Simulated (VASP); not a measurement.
Wanted: the native input for a VASP 6.6.1 run.

| Item | Value |
| --- | --- |
| Task | single point |
| Functional | PBE |
| Dispersion | D3(BJ) |
| Potentials or basis | VASP PAW PBE potentials, release 64 (C, N, O) |
| Cutoff | 520 eV |
| k mesh | 4 × 4 × 2, shifted |
| Occupations | fermi-dirac, width 0.0948 eV |
| Spin | no spin polarisation |
| Dipole correction | no |
| Further INCAR settings | LREAL = Auto; ALGO = Normal; EDIFF = 1e-06; NBANDS = 78 |

The structure of CNO lies in POSCAR:

```
CNO
1.0
    0.0000000000     -4.1102417780     -3.7792366953
    0.0000000000      4.1102417780     -3.7792366953
   11.6143381293      0.0000000000      0.0000000000
C N O
8 8 8
Direct
    0.6658613179      0.4836316486      0.8699008835
    0.1409455805      0.9896739981      0.8921530340
    0.8013917057      0.5944700583      0.3751734237
    0.2401027844      0.0821641436      0.3957808830
    0.2735808857      0.5452529820      0.0775418272
    0.8463381758      0.0573429840      0.1430186535
    0.3278703999      0.4476893854      0.6471745455
    0.6995459139      0.9758715077      0.5801123512
    0.0841959235      0.9539639793      0.9883363023
    0.5427334724      0.3993263368      0.9507819453
    0.8375149582      0.7391343709      0.4536769071
    0.2540357507      0.2728404839      0.4590916797
    1.0191642096      0.1062463807      0.0741583369
    0.4664089987      0.5755553760      0.0254996020
    0.2448592692      0.3220462127      0.5666709482
    0.6319715264      0.8377990776      0.4986389182
    0.8446787029      0.5232954191      0.8088270632
    0.2005017968     -0.0052427909      0.7951383796
    0.7923969767      0.4326758021      0.3125610740
    0.1943715723      0.9067695669      0.3398928941
    0.1138052112      0.5933225015      0.1380717508
    0.6700433947      1.0697658657      0.1937770345
    0.3994208984      0.4809822804      0.7435704819
    0.7520408450      0.0715005870      0.6697430291
```

This cell differs from its parent crystal: dynamics (nvt langevin) at 1100 K, volume x 1.03, from the last frame before.

These files were run (other wordings do the same):

INCAR

```
  ALGO = Normal
  EDIFF = 1E-6
  ENCUT = 520
  GGA = PE
  ISIF = 2
  ISMEAR = -1
  IVDW = 12
  LASPH = True
  LCHARG = False
  LREAL = Auto
  LWAVE = False
  NBANDS = 78
  NELM = 80
  PREC = Accurate
  SIGMA = 0.0948
```

KPOINTS

```
Automatic mesh
0
Gamma
  4 4 2
  0.5 0.5 0.5
```

Potentials or basis: VASP PAW PBE potentials, release 64 (C, N, O).

Run with:

```sh
$ cat potpaw_PBE.64/C/POTCAR potpaw_PBE.64/N/POTCAR potpaw_PBE.64/O/POTCAR > POTCAR
$ mpirun -np 1 vasp_std > vasp.out
```

It gave:

The pressure is 1.0 GPa and the largest force is 6.079 eV/Å. The band gap on the k mesh is 2.77 eV (least direct gap 2.80 eV) and the dispersion energy per atom is -0.076 eV.

Caveat: the atoms stand as in a frame of molecular dynamics; a shifted mesh leaves out Γ, where band edges can lie; forces of over 1 eV/Å act on the atoms, so gaps and moduli don't describe the material at rest.

Run time: 19 min on 1 thread of Intel(R) Xeon(R) Processor (Emerald Rapids), on a shared host, peak memory 0.54 GiB.
